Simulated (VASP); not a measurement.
# Y: single point with BLYP

The system is Y.

```
Y
1.0
     0.00000    3.98811    3.98811
     3.98811    0.00000    3.98811
     3.98811    3.98811    0.00000
Y
2
Direct
  0.12500 0.12500 0.12500
  0.87500 0.87500 0.87500
```

This isn't the form of Y at room conditions, which is hcp.

| Item | Value |
| --- | --- |
| Program | VASP 6.6.1 |
| Task | single point |
| Functional | BLYP |
| Potentials or basis | VASP PAW PBE potentials, release 64 (Y_sv) |
| Cutoff | 520 eV |
| k mesh | 8 × 8 × 8 |
| Occupations | fermi-dirac, width 0.1 eV |
| Spin | no spin polarisation |
| Dipole correction | no |
| Further INCAR settings | ALGO = Normal; EDIFF = 1e-06; NBANDS = 18 |

```
Pressure               : -0.6 GPa
Band gap on the k mesh : zero (bands 11 and 12 overlap by 0.70 eV)
```

Levels at points of the mesh, in eV from the Fermi level:
| k point | band 7 | band 8 | band 9 | band 10 | band 11 | band 12 | band 13 | band 14 | band 15 | band 16 |
| --- | --- | --- | --- | --- | --- | --- | --- | --- | --- | --- |
| (0.00, 0.00, 0.00) | -23.48 | -23.48 | -3.21 | 0.20 | 0.20 | 0.23 | 0.23 | 0.23 | 1.40 | 1.40 |
| (0.50, 0.00, 0.00) | -23.45 | -23.45 | -1.94 | -0.42 | 0.15 | 0.20 | 0.20 | 0.33 | 0.33 | 1.93 |
| (0.50, 0.50, 0.00) | -23.43 | -23.43 | -0.89 | -0.89 | -0.35 | -0.35 | 0.42 | 0.42 | 1.57 | 1.57 |

Run time: 39 s on 1 thread of Intel(R) Xeon(R) 6975P-C (Granite Rapids), with other jobs on the host, peak memory 0.28 GiB.

Caveat: the PAW data sets were made with another functional, which shifts forces and pressure a little.
